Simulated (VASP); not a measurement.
# ScAl2 (I4/mmm) in VASP: single point with PBE

Aim: the single point of ScAl2 with PBE.

Everything below comes from runs of VASP 6.6.1. Logs are shortened: lines on timing, memory, paths and dates and some standing lists are left out, and cuts for length are marked.

## Step 1: The cell of the first run

It takes space group I4/mmm (No. 139, tetragonal). Conventional cell: a = 2.861 Å, b = 2.861 Å, c = 12.140 Å, α = 90.00°, β = 90.00°, γ = 90.00°. Sc (site symmetry 4/mmm) has 4 Sc at 2.86 Å and 8 Al at 2.86 Å within 3.8 Å. Al (site symmetry 4mm) has 8 Al at 2.86 Å and 4 Sc at 2.86 Å within 3.8 Å.

## Step 2: Single point, PBE

The input, INCAR:

```
PREC = Accurate
ENCUT = 520
EDIFF = 1E-7
ISMEAR = 0
SIGMA = 0.1
LREAL = False
LASPH = True
NELM = 80
ALGO = Normal
ISIF = 2
LWAVE = False
LCHARG = False
GGA = PE
NBANDS = 16
```

The input, KPOINTS:

```
Automatic mesh
0
Gamma
  8 8 8
```

The input, POSCAR:

```
ScAl2
1.0
   -1.4306642500      1.4306642500      6.0697943400
    1.4306642500     -1.4306642500      6.0697943400
    1.4306642500      1.4306642500     -6.0697943400
Sc Al
1 2
Direct
    0.0000000000      0.0000000000      0.0000000000
    0.6666666700      0.6666666700      0.0000000000
    0.3333333300      0.3333333300      0.0000000000
```

Potentials or basis: VASP PAW PBE potentials, release 64 (Sc_sv, Al).

Run with:

```
$ cat potpaw_PBE.64/Sc_sv/POTCAR potpaw_PBE.64/Al/POTCAR > POTCAR
$ mpirun -np 1 vasp_std > vasp.out
```

OUTCAR:

```text
PREC = Accurate
   ENCUT = 520
   EDIFF = 1E-7
   ISMEAR = 0
   LREAL = False
   LASPH = True
   NELM = 80
   ISIF = 2
   GGA = PE

 ion  position               nearest neighbor table
   1  0.000  0.000  0.000-   2 2.86   2 2.86   2 2.86   3 2.86   2 2.86   3 2.86   3 2.86   3 2.86

   2  0.667  0.667  0.000-   3 2.86   3 2.86   3 2.86   3 2.86   1 2.86   1 2.86   1 2.86   1 2.86

   3  0.333  0.333  0.000-   2 2.86   2 2.86   2 2.86   2 2.86   1 2.86   1 2.86   1 2.86   1 2.86

  LATTYP: Found a body centered tetragonal cell.
 ALAT       =     2.8613285000
 C/A-ratio  =     4.2426406755

  Lattice vectors:

 A1 = (  -1.4306642500,   1.4306642500,   6.0697943400)
 A2 = (   1.4306642500,  -1.4306642500,   6.0697943400)
 A3 = (   1.4306642500,   1.4306642500,  -6.0697943400)

Analysis of symmetry for initial positions (statically):
=====================================================================
 Subroutine PRICEL returns:
 Original cell was already a primitive cell.

 Routine SETGRP: Setting up the symmetry group for a
 body centered tetragonal supercell.

 Subroutine GETGRP returns: Found 16 space group operations
 (whereof 16 operations were pure point group operations)
 out of a pool of 16 trial point group operations.

The static configuration has the point symmetry D_4h.

Analysis of symmetry for dynamics (positions and initial velocities):
=====================================================================
 Subroutine PRICEL returns:
 Original cell was already a primitive cell.

 Routine SETGRP: Setting up the symmetry group for a
 body centered tetragonal supercell.

 Subroutine GETGRP returns: Found 16 space group operations
 (whereof 16 operations were pure point group operations)
 out of a pool of 16 trial point group operations.

The dynamic configuration has the point symmetry D_4h.

 Subroutine INISYM returns: Found 16 space group operations
 (whereof 16 operations are pure point group operations),
 and found     1 'primitive' translations

----------------------------------------------------------------------------------------

                                     Primitive cell

  volume of cell :      49.6946

  direct lattice vectors                    reciprocal lattice vectors
    -1.430664250  1.430664250  6.069794340     0.000000000  0.349488009  0.082375114
     1.430664250 -1.430664250  6.069794340     0.349488009  0.000000000  0.082375114
     1.430664250  1.430664250 -6.069794340     0.349488009  0.349488009  0.000000000

  length of vectors
     6.398125016  6.398125016  6.398125016     0.359064796  0.359064796  0.494250682

  position of ions in fractional coordinates (direct lattice)
     0.000000000  0.000000000  0.000000000
     0.666666670  0.666666670  0.000000000
     0.333333330  0.333333330  0.000000000

  ion indices of the primitive-cell ions
   primitive index   ion index
                 1           1
                 2           2
                 3           3

----------------------------------------------------------------------------------------

 KPOINTS: Automatic mesh

Automatic generation of k-mesh.
 Grid dimensions read from file:
 generate k-points for:    8    8    8

 Generating k-lattice:

  Cartesian coordinates                     Fractional coordinates (reciprocal lattice)
     0.000000000  0.043686001  0.010296889     0.125000000  0.000000000  0.000000000
     0.043686001  0.000000000  0.010296889     0.000000000  0.125000000  0.000000000
     0.043686001  0.043686001  0.000000000     0.000000000  0.000000000  0.125000000

  Length of vectors
     0.044883099  0.044883099  0.061781335

  Shift w.r.t. Gamma in fractional coordinates (k-lattice)
     0.000000000  0.000000000  0.000000000

 Subroutine IBZKPT returns following result:
 ===========================================

 Found     59 irreducible k-points:

 Following reciprocal coordinates:
            Coordinates               Weight
  0.000000  0.000000  0.000000      1.000000
  0.125000 -0.000000  0.000000      8.000000
  0.250000 -0.000000  0.000000      8.000000
  0.375000 -0.000000  0.000000      8.000000
  0.500000 -0.000000  0.000000      4.000000
  0.125000  0.125000  0.000000      8.000000
[... 16 lines left out ...]
  0.250000  0.125000  0.125000     16.000000
  0.375000  0.125000  0.125000      8.000000
 [... further k-points ...]
   k-points           NKPTS =     59   k-points in BZ     NKDIM =     59   number of bands    NBANDS=     16
   number of dos      NEDOS =    301   number of ions     NIONS =      3
   total plane-waves  NPLWV = 110592
   dimension x,y,z NGX =    48 NGY =   48 NGZ =   48
   dimension x,y,z NGXF=    96 NGYF=   96 NGZF=   96
   ions per type =               1   2
   NGX,Y,Z   is equivalent  to a cutoff of  12.47, 12.47, 12.47 a.u.
   NGXF,Y,Z  is equivalent  to a cutoff of  24.94, 24.94, 24.94 a.u.
 SYSTEM =  unknown system
   PREC   = accura    normal or accurate (medium, high low for compatibility)
   ISTART =      0    job   : 0-new  1-cont  2-samecut
   ICHARG =      2    charge: 1-file 2-atom 10-const
   ISPIN  =      1    spin polarized calculation?
   LNONCOLLINEAR =      F non collinear calculations
   LSORBIT =      F    spin-orbit coupling
   LASPH  =      T    aspherical Exc in radial PAW
   ENCUT  =  520.0 eV  38.22 Ry    6.18 a.u.  11.90 11.90 11.90*2*pi/ulx,y,z
   NELM   =     80;   NELMIN=  2; NELMDL= -5     # of ELM steps
   EDIFF  = 0.1E-06   stopping-criterion for ELM
   LREAL  =      F    real-space projection
   EDIFFG = 0.1E-05   stopping-criterion for IOM
   NSW    =      0    number of steps for IOM
   IBRION =     -1    ionic relax: 0-MD 1-quasi-New 2-CG
   NFREE  =      0    steps in history (QN), initial steepest desc. (CG)
   ISIF   =      2    stress and relaxation
   ISYM   =      2    0-nonsym 1-usesym 2-fastsym
   POTIM  = 0.5000    time-step for ionic-motion
   TEBEG  =    0.0;   TEEND  =   0.0 temperature during run
   PSTRESS=    0.0 pullay stress
   NELECT =      17.0000    total number of electrons
   NUPDOWN=      -1.0000    fix difference up-down
   EMIN   =  10.00;   EMAX   =-10.00  energy-range for DOS
   EFERMI =   0.00;   METHOD = LEGACY
   ISMEAR =     0;   SIGMA  =   0.10  broadening in eV -4-tet -1-fermi 0-gaus
   EFERMI_NEDOS =   21; number of points for ismear=-14 and -15
   IALGO  =     38    algorithm
   IMIX   =      4    mixing-type and parameters
     AMIX     =   0.40;   BMIX     =  1.00
     AMIX_MAG =   1.60;   BMIX_MAG =  1.00
  volume/ion in A,a.u.               =      16.56       111.79
  Fermi-wavevector in a.u.,A,eV,Ry     =   1.144954  2.163649 17.836142  1.310919
  Thomas-Fermi vector in A             =   2.281644
   LORBIT       =      0    0 simple, 1 ext, 2 COOP (PROOUT), +10 PAW based schemes
   GGA     = PE    functional components
   LHFCALC =     F    Hartree Fock is set to
   AEXX    =    0.0000 exact exchange contribution
   IVDW    =     0    specifies the selected vdW correction
   LEPSILON=     F    determine dielectric tensor
   LRPA    =     F    only Hartree local field effects (RPA)
 non-spin polarized calculation
 Gauss-broadening in eV      SIGMA  =   0.10
  energy-cutoff  :      520.00
  volume of cell :       49.69
 maximum number of plane-waves:      1358
   NGX = 23   NGY = 23   NGZ = 23

 number of electron      17.0000002 magnetization

 Free energy of the ion-electron system (eV)
  ---------------------------------------------------
  ext. energy  EPLUGINS =         0.00000000
  ---------------------------------------------------
  free energy    TOTEN  =       -14.20479377 eV

  energy without entropy =      -14.18686321  energy(sigma->0) =      -14.19582849

 E-fermi :   7.4299     XC(G=0): -10.6556

 val. band max:        7.4238073426   @ k =   0.2500   0.2500   0.1250
 cond. band min:       7.4301709112   @ k =   0.5000   0.5000   0.3750
 fundamental gap:      0.0063635686
 Fermi energy:         7.4299223786

 k-point     1 :       0.0000    0.0000    0.0000
  band No.  band energies     occupation
      1     -41.4172      2.00000
      2     -20.2026      2.00000
      3     -19.7183      2.00000
      4     -19.7183      2.00000
      5      -2.7369      2.00000
      6       1.5675      2.00000
[... 8 lines left out ...]
     15      14.8455      0.00000
     16      14.8455      0.00000

 k-point     2 :       0.1250   -0.0000    0.0000
  band No.  band energies     occupation
      1     -41.4030      2.00000
      2     -20.1869      2.00000
      3     -19.8326      2.00000
      4     -19.7083      2.00000
      5      -2.4351      2.00000
      6       1.6429      2.00000
[... 8 lines left out ...]
     15      14.3420      0.00000
     16      15.0021      0.00000

 k-point     3 :       0.2500   -0.0000    0.0000
  band No.  band energies     occupation
      1     -41.3685      2.00000
      2     -20.1490      2.00000
      3     -20.1013      2.00000
      4     -19.6842      2.00000
      5      -1.5501      2.00000
      6       2.0445      2.00000
[... 8 lines left out ...]
     15      14.5204      0.00000
     16      15.5470      0.00000

 k-point     4 :       0.3750   -0.0000    0.0000
  band No.  band energies     occupation
      1     -41.3337      2.00000
      2     -20.3603      2.00000
      3     -20.1106      2.00000
      4     -19.6600      2.00000
      5      -0.1334      2.00000
      6       2.8247      2.00000
[... 8 lines left out ...]
     15      14.7047      0.00000
     16      15.1404      0.00000
[... 324 lines left out ...]
 k-point    22 :       0.1250    0.1250    0.1250
  band No.  band energies     occupation
      1     -41.3209      2.00000
      2     -20.0987      2.00000
      3     -20.0684      2.00000
      4     -20.0387      2.00000
      5      -0.4419      2.00000
      6       2.9057      2.00000
[... 8 lines left out ...]
     15      12.5843      0.00000
     16      14.4788      0.00000

 k-point    23 :       0.2500    0.1250    0.1250
  band No.  band energies     occupation
      1     -41.2869      2.00000
      2     -20.3045      2.00000
      3     -20.0629      2.00000
      4     -20.0192      2.00000
      5       0.9327      2.00000
      6       3.6810      2.00000
[... 8 lines left out ...]
     15      12.5822      0.00000
     16      13.9849      0.00000

 k-point    24 :       0.3750    0.1250    0.1250
  band No.  band energies     occupation
      1     -41.2727      2.00000
      2     -20.4055      2.00000
      3     -20.0479      2.00000
      4     -20.0054      2.00000
      5       2.6688      2.00000
      6       2.8097      2.00000
[... 8 lines left out ...]
     15      12.6927      0.00000
     16      12.9732      0.00000

 [... further k-points ...]

------------------------ aborting loop because EDIFF is reached ----------------------------------------

  FORCE on cell =-STRESS in cart. coord.  units (eV):
  Direction    XX          YY          ZZ          XY          YZ          ZX
  --------------------------------------------------------------------------------------
  -------------------------------------------------------------------------------------
  Total        3.7275269      3.7275269      2.6405414      0.0000000      0.0000000      0.0000000
  in kB      120.1771629    120.1771629     85.1322555      0.0000000      0.0000000      0.0000000
  external PRESSURE =     108.4955271 kB  Pullay stress =       0.0000000 kB

 VOLUME and BASIS-vectors are now :
 -----------------------------------------------------------------------------
  energy-cutoff  :      520.00
  volume of cell :       49.69
      direct lattice vectors                 reciprocal lattice vectors
    -1.430664250  1.430664250  6.069794340     0.000000000  0.349488009  0.082375114
     1.430664250 -1.430664250  6.069794340     0.349488009  0.000000000  0.082375114
     1.430664250  1.430664250 -6.069794340     0.349488009  0.349488009  0.000000000

 POSITION                                       TOTAL-FORCE (eV/Angst)
 -----------------------------------------------------------------------------------
      0.00000      0.00000      0.00000        -0.000000     -0.000000     -0.000000
      0.00000      0.00000      8.09306        -0.000000     -0.000000      0.846835
      0.00000      0.00000      4.04653         0.000000      0.000000     -0.846835
 -----------------------------------------------------------------------------------
    total drift:                                0.000000     -0.000000      0.000000

  FREE ENERGIE OF THE ION-ELECTRON SYSTEM (eV)
  ---------------------------------------------------
  free  energy   TOTEN  =       -14.2047937671 eV

  energy  without entropy=      -14.1868632110  energy(sigma->0) =      -14.19582849
```

Run time: 4.1 min. Hardware: 1 thread of Intel Xeon 8259CL, shared host; peak memory 0.33 GiB.

What came out:

```
Free energy            : -14.2048 eV
Pressure               : 10.8 GPa
Largest force          : 0.847 eV/Å
Band gap on the k mesh : zero (an odd number of electrons rules out a gap without spin polarisation)
```

Forces on the atoms (eV/Å):
```
Sc   0.000  0.000  0.000
Al   0.000  0.000  0.847
Al   0.000  0.000 -0.847
```

Levels at points of the mesh, in eV from the Fermi level:
| k point | band 6 | band 7 | band 8 | band 9 | band 10 | band 11 | band 12 | band 13 |
| --- | --- | --- | --- | --- | --- | --- | --- | --- |
| (0.00, 0.00, 0.00) | -5.86 | -4.64 | -0.21 | 0.78 | 2.94 | 2.94 | 4.74 | 5.76 |
| (0.50, 0.00, 0.00) | -5.54 | -3.51 | -2.67 | -0.58 | 1.28 | 1.49 | 2.67 | 3.67 |
| (0.50, 0.50, 0.00) | -2.60 | -1.93 | -1.26 | -0.42 | -0.30 | 0.82 | 1.59 | 3.03 |
| (0.50, 0.50, 0.50) | -7.62 | -1.54 | -1.11 | -0.23 | 3.04 | 3.04 | 4.74 | 5.20 |

Caveat: the cell stands under pressure.
